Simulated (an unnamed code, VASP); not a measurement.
## One calculation of TeWO, two programs

INCAR

```
SYSTEM = TeWO
PREC = Accurate
ENCUT = 520
EDIFF = 1E-6
ISMEAR = -1
SIGMA = 0.02
LREAL = .False.
LASPH = .True.
NELM = 60
ALGO = Normal
ISIF = 2
LWAVE = .False.
LCHARG = .False.
LDIPOL = .True.
IDIPOL = 3
DIPOL = 0.5 0.5 0.294
GGA = PE
NBANDS = 20
```

The input KPOINTS:

```
regular mesh
0
Gamma
  12 12 1
  0 0 0
```

POSCAR

```
TeWO
1.0
    3.2364177239      0.0000000000      0.0000000000
   -1.6182088620      2.8028199662      0.0000000000
    0.0000000000      0.0000000000     30.6454919224
W O Te
1 1 1
Direct
    0.3333333333      0.6666666667      0.3033553235
    0.6666666667      0.3333333333      0.3373416327
    0.6666666667      0.3333333333      0.2403461697
```

Input for the unnamed code:

```yaml
crystal:
  lattice:
    - [3.2364177239, 0.0, 0.0]
    - [-1.618208862, 2.8028199662, 0.0]
    - [0.0, 0.0, 30.6454919224]
  atoms:
    - { symbol: W, position: [0.3333333333, 0.6666666667, 0.3033553235] }
    - { symbol: O, position: [0.6666666667, 0.3333333333, 0.3373416327] }
    - { symbol: Te, position: [0.6666666667, 0.3333333333, 0.2403461697] }
  periodic: [true, true, false]
kpoints:
  mp_grid: { grid: [12, 12, 1] }
  band_path:
    path:
      - [0.0, 0.0, 0.0]
      - [0.5, 0.0, 0.0]
      - [0.3333333333, 0.3333333333, 0.0]
      - [0.45, 0.1, 0.0]
    npoints: 1
hamiltonian:
  xc: pbe
scf:
  occupations: { method: fermi_dirac, width: 0.02 }
  n_extra_bands: 4
output:
  forces: true
  stress: true
  eigenvalues: true
```

Change from the starting cell: hydrostatic strain +2.0%.

Alike in both runs: task single point; functional PBE; k mesh 12 × 12 × 1; occupations fermi-dirac, width 0.02 eV; no spin polarisation.

|  | VASP | unnamed code |
| --- | --- | --- |
| version | VASP 6.6.1 | unnamed code |
| potentials or method | VASP PAW PBE potentials, release 64 (W_sv, O, Te) | plane waves, PAW |
| plane-wave cutoff (eV) | 520 | 420 |
| valence electrons in the cell | 26 | 36 |

```csv
,VASP,unnamed code,unnamed code less VASP
rms of the force components (eV/Å),0.174,0.160,-0.0142
```

Atom by atom the forces differ by 0.035 eV/Å (rms over components). With one functional, cell and mesh, what is left measures potentials, basis and numerics. VASP's potentials hold 26 valence electrons a cell and the unnamed code's 36, so a difference there can come from the potentials and not from the codes.

Neither program's run includes spin-orbit coupling.

Cost of the runs:

- unnamed code: 8.1 s of wall time on 4 threads of an Intel Xeon at 2.5 GHz (Skylake/Cascade Lake), started by `dft run input.yaml --threads 4 --pin off --max-ram 5529MiB --backend cpu --events-out ev --progress --plain --runs-dir out`.

Each run was timed once on a shared host, so it is rough. A run may also have computed things that aren't shown. The unnamed code was a development build. These times show the scale of the cost.
